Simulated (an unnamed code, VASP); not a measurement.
## Si2Br in VASP and in the unnamed code

Contents of INCAR:

```
ALGO = Normal ; EDIFF = 1E-6
EDIFFG = -0.01 ; ENCUT = 600
GGA = PE ; IBRION = 2
ISIF = 3 ; ISMEAR = 0
LASPH = True ; LCHARG = False
LREAL = False ; LWAVE = False
NELM = 60 ; NSW = 100
PREC = Accurate ; SIGMA = 0.1
```

Contents of KPOINTS:

```
k-points
0
Gamma
  8 8 8
```

File POSCAR:

```
Si2Br
1.0
    5.5559315345      0.0000000000      0.0000000000
    0.0000000000      5.5559315345      0.0000000000
    0.0000000000      0.0000000000      5.5690151025
Si Br
4 2
Direct
    0.5000000000      0.0000000000      0.7337020341
    0.0000000000      0.5000000000      0.7662979659
    0.0000000000      0.5000000000      0.2337020341
    0.5000000000      0.0000000000      0.2662979659
    0.5000000000      0.5000000000      0.7500000000
    0.5000000000      0.5000000000      0.2500000000
```

Input for the unnamed code:

```yaml
crystal:
  lattice:
    - [5.5559315345, 0.0, 0.0]
    - [0.0, 5.5559315345, 0.0]
    - [0.0, 0.0, 5.5690151025]
  atoms:
    - { symbol: Si, position: [0.5, 0.0, 0.7337020341] }
    - { symbol: Si, position: [0.0, 0.5, 0.7662979659] }
    - { symbol: Si, position: [0.0, 0.5, 0.2337020341] }
    - { symbol: Si, position: [0.5, 0.0, 0.2662979659] }
    - { symbol: Br, position: [0.5, 0.5, 0.75] }
    - { symbol: Br, position: [0.5, 0.5, 0.25] }
basis:
  ecutwfc: 420
kpoints:
  mp_grid: { grid: [8, 8, 8] }
hamiltonian:
  xc: pbe
scf:
  occupations: { method: gaussian, width: 0.1 }
output:
  forces: true
  stress: true
  eigenvalues: true
relax:
  adjacent_minimum: "off"
  f_tol: 0.01
  max_steps: 80
  cell: { stress_tol: 0.05 }
```

Alike in both runs: task relaxation of cell and atoms; functional PBE; k mesh 8 × 8 × 8; occupations gaussian, width 0.1 eV; no spin polarisation.

|  | VASP | unnamed code |
| --- | --- | --- |
| version | VASP 6.6.1 | unnamed code |
| potentials or method | VASP PAW PBE potentials, release 64 (Si, Br), cutoff 600 eV | scalar-relativistic, plane waves, PAW |
| valence electrons in the cell | 30 | 30 |

|  | VASP | unnamed code | unnamed code less VASP |
| --- | --- | --- | --- |
| gap on the k mesh at the Fermi level, each at its own relaxed structure (eV) | none | none | - |
| relaxed volume (Å³/atom) | 32.95 | 32.98 | +0.028 |
| relaxed length of the cell vector where the two differ most in proportion (Å) | 7.137 | 7.147 | +0.0106 |

A gap of «none» marks a metal or a gap that the smearing closes.

Noted on VASP's run: the volume moved by over 15 %.

Time and hardware:

|  | VASP | unnamed code |
| --- | --- | --- |
| wall time | not given | 129 s |
| run on | 1 core | 1 thread |
| processor | Intel Xeon Platinum 8488C (Sapphire Rapids) | Intel Xeon Gold 6455B (Sapphire Rapids) |
| launch command | `mpirun -np 1 vasp_std > vasp.out` | `dft run input.yaml --threads 1 --pin off --max-ram 2048MiB --backend cpu --events-out ev --progress --plain --runs-dir out` |

Each time is that of a single run on a host shared with other jobs, which can slow it. The unnamed code's time covers its whole relaxation, of 13 steps. The unnamed code was a development build.
